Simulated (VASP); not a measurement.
# InBiO2 (C2/m) in VASP: single point with PBE

Aim: the single point of InBiO2 with PBE.

All numbers are computed with VASP 6.6.1; they aren't measurements. Logs are shortened: lines on timing, memory, paths and dates and some standing lists are left out, and cuts for length are marked.

## (1) The cell of the first run

The structure is monoclinic, space group C2/m (No. 12). Conventional cell: a = 6.005 Å, b = 3.197 Å, c = 7.225 Å, α = 90.00°, β = 109.24°, γ = 90.00°. In (site symmetry 2/m) has 6 O at 2.23 to 2.26 Å within 3.0 Å. Bi (site symmetry 2/m) has 6 O at 2.77 to 3.65 Å and 6 Bi at 3.20 to 3.40 Å and 2 In at 3.61 Å within 3.7 Å. Within 3.0 Å of O (site symmetry m) lie 3 In at 2.23 to 2.26 Å and 2 Bi at 2.77 Å and 2 O at 2.94 Å.

The cell was generated, and may not be a known phase.

## (2) Single point, PBE

The input, INCAR:

```
SYSTEM = InBiO2
PREC = Accurate
ENCUT = 600
EDIFF = 1E-6
ISMEAR = 0
SIGMA = 0.15
LREAL = .False.
LASPH = .True.
NELM = 120
ALGO = Normal
ISIF = 2
LWAVE = .False.
LCHARG = .False.
GGA = PE
NBANDS = 28
GGA_COMPAT = .False.
```

The input, KPOINTS:

```
regular mesh
0
Gamma
  5 5 3
  0 0 0
```

The input, POSCAR:

```
InBiO2
1.0
    2.9801132128     -1.5987130559     -0.3649827519
    2.9801132128      1.5987130559     -0.3649827519
   -2.7682791914      0.0000000000      7.2118420058
In Bi O
1 1 2
Direct
    0.0000000000      0.0000000000      0.0000000000
    0.5000000000      0.5000000000      0.5000000000
    0.7775432925      0.7775432925      0.1685780154
    0.2224567075      0.2224567075      0.8314219846
```

Potentials or basis: VASP PAW PBE potentials, release 64 (In_d, Bi_d, O).

Started as:

```sh
$ cat potpaw_PBE.64/In_d/POTCAR potpaw_PBE.64/Bi_d/POTCAR potpaw_PBE.64/O/POTCAR > POTCAR
$ mpirun -np 1 vasp_std > vasp.out
```

OUTCAR:

```text
SYSTEM = InBiO2
   PREC = Accurate
   ENCUT = 600
   EDIFF = 1E-6
   ISMEAR = 0
   LREAL = .False.
   LASPH = .True.
   NELM = 120
   ISIF = 2
   GGA = PE

 ion  position               nearest neighbor table
   1  0.000  0.000  0.000-   3 2.23   3 2.23   4 2.23   4 2.23   3 2.26   4 2.26   2 3.61   2 3.61

   2  0.500  0.500  0.500-   4 2.77   4 2.77   3 2.77   3 2.77   1 3.61   1 3.61
   3  0.778  0.778  0.169-   1 2.23   1 2.23   1 2.26   2 2.77   2 2.77
   4  0.222  0.222  0.831-   1 2.23   1 2.23   1 2.26   2 2.77   2 2.77

  Warning from LATTYP: Got some problem with cell dimensions!
  Tried to take original basis but could not verify dimensions!
  LATTYP: Found a base centered monoclinic cell.
 ALAT       =     6.0047605016
 B/A-ratio  =     0.5324818718
 C/A-ratio  =     1.2032422719
 COS(beta)  =    -0.3294461695

  Lattice vectors:

 A1 = (  -2.9801132128,   1.5987130559,   0.3649827519)
 A2 = (  -2.9801132128,  -1.5987130559,   0.3649827519)
 A3 = (   3.1919472342,   0.0000000000,   6.4818765020)

Analysis of symmetry for initial positions (statically):
=====================================================================
 Subroutine PRICEL returns:
 Original cell was already a primitive cell.

 Routine SETGRP: Setting up the symmetry group for a
 base centered monoclinic supercell.

 Subroutine GETGRP returns: Found  4 space group operations
 (whereof  4 operations were pure point group operations)
 out of a pool of  4 trial point group operations.

The static configuration has the point symmetry C_2h.

Analysis of symmetry for dynamics (positions and initial velocities):
=====================================================================
 Subroutine PRICEL returns:
 Original cell was already a primitive cell.

 Routine SETGRP: Setting up the symmetry group for a
 base centered monoclinic supercell.

 Subroutine GETGRP returns: Found  4 space group operations
 (whereof  4 operations were pure point group operations)
 out of a pool of  4 trial point group operations.

The dynamic configuration has the point symmetry C_2h.

 Subroutine INISYM returns: Found  4 space group operations
 (whereof  4 operations are pure point group operations),
 and found     1 'primitive' translations

----------------------------------------------------------------------------------------

                                     Primitive cell

  volume of cell :      65.4888

  direct lattice vectors                    reciprocal lattice vectors
     2.980113213 -1.598713056 -0.364982752     0.176055477 -0.312751559  0.067579228
     2.980113213  1.598713056 -0.364982752     0.176055477  0.312751559  0.067579228
    -2.768279191  0.000000000  7.211842006     0.017819917  0.000000000  0.145501039

  length of vectors
     3.401495348  3.401495348  7.724897074     0.365206819  0.365206819  0.146588205

  position of ions in fractional coordinates (direct lattice)
     0.000000000  0.000000000  0.000000000
     0.500000000  0.500000000  0.500000000
     0.777543292  0.777543292  0.168578015
     0.222456708  0.222456708  0.831421985

  ion indices of the primitive-cell ions
   primitive index   ion index
                 1           1
                 2           2
                 3           3
                 4           4

----------------------------------------------------------------------------------------

 KPOINTS: regular mesh

Automatic generation of k-mesh.
 Grid dimensions read from file:
 generate k-points for:    5    5    3

 Generating k-lattice:

  Cartesian coordinates                     Fractional coordinates (reciprocal lattice)
     0.035211095 -0.062550312  0.013515846     0.200000000  0.000000000  0.000000000
     0.035211095  0.062550312  0.013515846     0.000000000  0.200000000  0.000000000
     0.005939972  0.000000000  0.048500346     0.000000000  0.000000000  0.333333333

  Length of vectors
     0.073041364  0.073041364  0.048862735

  Shift w.r.t. Gamma in fractional coordinates (k-lattice)
     0.000000000  0.000000000  0.000000000

 Subroutine IBZKPT returns following result:
 ===========================================

 Found     24 irreducible k-points:

 Following reciprocal coordinates:
            Coordinates               Weight
  0.000000  0.000000  0.000000      1.000000
  0.200000  0.000000  0.000000      4.000000
  0.400000  0.000000  0.000000      4.000000
  0.200000  0.200000 -0.000000      2.000000
  0.400000  0.200000 -0.000000      4.000000
 -0.400000  0.200000 -0.000000      4.000000
[... 16 lines left out ...]
 -0.200000 -0.400000  0.333333      4.000000
 -0.200000 -0.200000  0.333333      2.000000
   k-points           NKPTS =     24   k-points in BZ     NKDIM =     24   number of bands    NBANDS=     28
   number of dos      NEDOS =    301   number of ions     NIONS =      4
   total plane-waves  NPLWV =  50176
   dimension x,y,z NGX =    28 NGY =   28 NGZ =   64
   dimension x,y,z NGXF=    56 NGYF=   56 NGZF=  128
   ions per type =               1   1   2
   NGX,Y,Z   is equivalent  to a cutoff of  13.68, 13.68, 13.77 a.u.
   NGXF,Y,Z  is equivalent  to a cutoff of  27.37, 27.37, 27.55 a.u.
 SYSTEM =  InBiO2
   PREC   = accura    normal or accurate (medium, high low for compatibility)
   ISTART =      0    job   : 0-new  1-cont  2-samecut
   ICHARG =      2    charge: 1-file 2-atom 10-const
   ISPIN  =      1    spin polarized calculation?
   LNONCOLLINEAR =      F non collinear calculations
   LSORBIT =      F    spin-orbit coupling
   LASPH  =      T    aspherical Exc in radial PAW
   ENCUT  =  600.0 eV  44.10 Ry    6.64 a.u.   6.79  6.79 15.43*2*pi/ulx,y,z
   NELM   =    120;   NELMIN=  2; NELMDL= -5     # of ELM steps
   EDIFF  = 0.1E-05   stopping-criterion for ELM
   LREAL  =      F    real-space projection
   EDIFFG = 0.1E-04   stopping-criterion for IOM
   NSW    =      0    number of steps for IOM
   IBRION =     -1    ionic relax: 0-MD 1-quasi-New 2-CG
   NFREE  =      0    steps in history (QN), initial steepest desc. (CG)
   ISIF   =      2    stress and relaxation
   ISYM   =      2    0-nonsym 1-usesym 2-fastsym
   POTIM  = 0.5000    time-step for ionic-motion
   TEBEG  =    0.0;   TEEND  =   0.0 temperature during run
   PSTRESS=    0.0 pullay stress
   NELECT =      40.0000    total number of electrons
   NUPDOWN=      -1.0000    fix difference up-down
   EMIN   =  10.00;   EMAX   =-10.00  energy-range for DOS
   EFERMI =   0.00;   METHOD = LEGACY
   ISMEAR =     0;   SIGMA  =   0.15  broadening in eV -4-tet -1-fermi 0-gaus
   EFERMI_NEDOS =   21; number of points for ismear=-14 and -15
   IALGO  =     38    algorithm
   IMIX   =      4    mixing-type and parameters
     AMIX     =   0.40;   BMIX     =  1.00
     AMIX_MAG =   1.60;   BMIX_MAG =  1.00
  volume/ion in A,a.u.               =      16.37       110.49
  Fermi-wavevector in a.u.,A,eV,Ry     =   1.389011  2.624851 26.250431  1.929352
  Thomas-Fermi vector in A             =   2.513083
   LORBIT       =      0    0 simple, 1 ext, 2 COOP (PROOUT), +10 PAW based schemes
   GGA     = PE    functional components
   LHFCALC =     F    Hartree Fock is set to
   AEXX    =    0.0000 exact exchange contribution
   IVDW    =     0    specifies the selected vdW correction
   LEPSILON=     F    determine dielectric tensor
   LRPA    =     F    only Hartree local field effects (RPA)
 non-spin polarized calculation
 Gauss-broadening in eV      SIGMA  =   0.15
  energy-cutoff  :      600.00
  volume of cell :       65.49
 maximum number of plane-waves:      2207
   NGX = 13   NGY = 13   NGZ = 31

 number of electron      40.0000013 magnetization

 Free energy of the ion-electron system (eV)
  ---------------------------------------------------
  ext. energy  EPLUGINS =         0.00000000
  ---------------------------------------------------
  free energy    TOTEN  =       -20.40603722 eV

  energy without entropy =      -20.40266973  energy(sigma->0) =      -20.40435348

 E-fermi :   8.1860     XC(G=0): -10.9099

 val. band max:        8.1743741493   @ k =   0.2000   0.2000  -0.0000
 cond. band min:       8.4572910039   @ k =  -0.4000   0.4000   0.3333
 fundamental gap:      0.2829168546
 Fermi energy:         8.1860183471

 k-point     1 :       0.0000    0.0000    0.0000
  band No.  band energies     occupation
      1     -15.7444      2.00000
      2     -15.5870      2.00000
      3     -15.5315      2.00000
      4     -15.5091      2.00000
      5     -15.4882      2.00000
      6     -11.2412      2.00000
[... 20 lines left out ...]
     27      18.0783      0.00000
     28      18.5574      0.00000

 k-point     2 :       0.2000    0.0000    0.0000
  band No.  band energies     occupation
      1     -15.6779      2.00000
      2     -15.5614      2.00000
      3     -15.5436      2.00000
      4     -15.5367      2.00000
      5     -15.4713      2.00000
      6     -10.9670      2.00000
[... 20 lines left out ...]
     27      18.0569      0.00000
     28      18.8951      0.00000

 k-point     3 :       0.4000    0.0000    0.0000
  band No.  band energies     occupation
      1     -15.6433      2.00000
      2     -15.6383      2.00000
      3     -15.5529      2.00000
      4     -15.5082      2.00000
      5     -15.3339      2.00000
      6     -10.7084      2.00000
[... 20 lines left out ...]
     27      17.6197      0.00000
     28      18.3958      0.00000

 k-point     4 :       0.2000    0.2000   -0.0000
  band No.  band energies     occupation
      1     -15.7368      2.00000
      2     -15.5621      2.00000
      3     -15.5581      2.00000
      4     -15.5149      2.00000
      5     -15.4342      2.00000
      6     -10.9982      2.00000
[... 578 lines left out ...]
     27      17.1251      0.00000
     28      18.3177      0.00000

 k-point    23 :      -0.2000   -0.4000    0.3333
  band No.  band energies     occupation
      1     -15.6515      2.00000
      2     -15.5911      2.00000
      3     -15.5546      2.00000
      4     -15.5331      2.00000
      5     -15.3916      2.00000
      6     -10.6916      2.00000
[... 20 lines left out ...]
     27      17.6824      0.00000
     28      18.7867      0.00000

 k-point    24 :      -0.2000   -0.2000    0.3333
  band No.  band energies     occupation
      1     -15.7371      2.00000
      2     -15.5622      2.00000
      3     -15.5584      2.00000
      4     -15.5149      2.00000
      5     -15.4342      2.00000
      6     -11.0169      2.00000
[... 20 lines left out ...]
     27      18.2689      0.00000
     28      19.0425      0.00000

------------------------ aborting loop because EDIFF is reached ----------------------------------------

  FORCE on cell =-STRESS in cart. coord.  units (eV):
  Direction    XX          YY          ZZ          XY          YZ          ZX
  --------------------------------------------------------------------------------------
  -------------------------------------------------------------------------------------
  Total        0.0044455      0.0017099     -0.0010205      0.0000000      0.0000000     -0.0206106
  in kB        0.1087589      0.0418332     -0.0249657      0.0000000      0.0000000     -0.5042374
  external PRESSURE =       0.0418755 kB  Pullay stress =       0.0000000 kB

 VOLUME and BASIS-vectors are now :
 -----------------------------------------------------------------------------
  energy-cutoff  :      600.00
  volume of cell :       65.49
      direct lattice vectors                 reciprocal lattice vectors
     2.980113213 -1.598713056 -0.364982752     0.176055477 -0.312751559  0.067579228
     2.980113213  1.598713056 -0.364982752     0.176055477  0.312751559  0.067579228
    -2.768279191  0.000000000  7.211842006     0.017819917  0.000000000  0.145501039

 POSITION                                       TOTAL-FORCE (eV/Angst)
 -----------------------------------------------------------------------------------
      0.00000      0.00000      0.00000         0.000000     -0.000000      0.000000
      1.59597      0.00000      3.24094         0.000000      0.000000      0.000000
      4.16766      0.00000      0.64818         0.008371      0.000000      0.031695
     -0.97572      0.00000      5.83370        -0.008371      0.000000     -0.031695
 -----------------------------------------------------------------------------------
    total drift:                                0.000000      0.000000     -0.000000

  FREE ENERGIE OF THE ION-ELECTRON SYSTEM (eV)
  ---------------------------------------------------
  free  energy   TOTEN  =       -20.4060372218 eV

  energy  without entropy=      -20.4026697298  energy(sigma->0) =      -20.40435348
```

Run time: 72 s. Hardware: 1 thread of Intel Xeon 8481C, shared host; peak memory 0.24 GiB.

Results:

- Free energy: -20.4060 eV
- Pressure: 0.0 GPa
- Largest force: 0.033 eV/Å
- Band gap on the k mesh: zero (bands 20 and 21 overlap by 1.16 eV)

Forces on the atoms (eV/Å):
```
In   0.000  0.000  0.000
Bi   0.000  0.000  0.000
O    0.008  0.000  0.032
O   -0.008  0.000 -0.032
```

Caveat: the k points lie up to 0.46 Å⁻¹ apart, too coarse for converged energies and pressures of a metal; spin-orbit coupling is left out, which moves the levels of the heavy elements.

The gap in the log of VASP goes by the Fermi energy; the results here count the filled bands.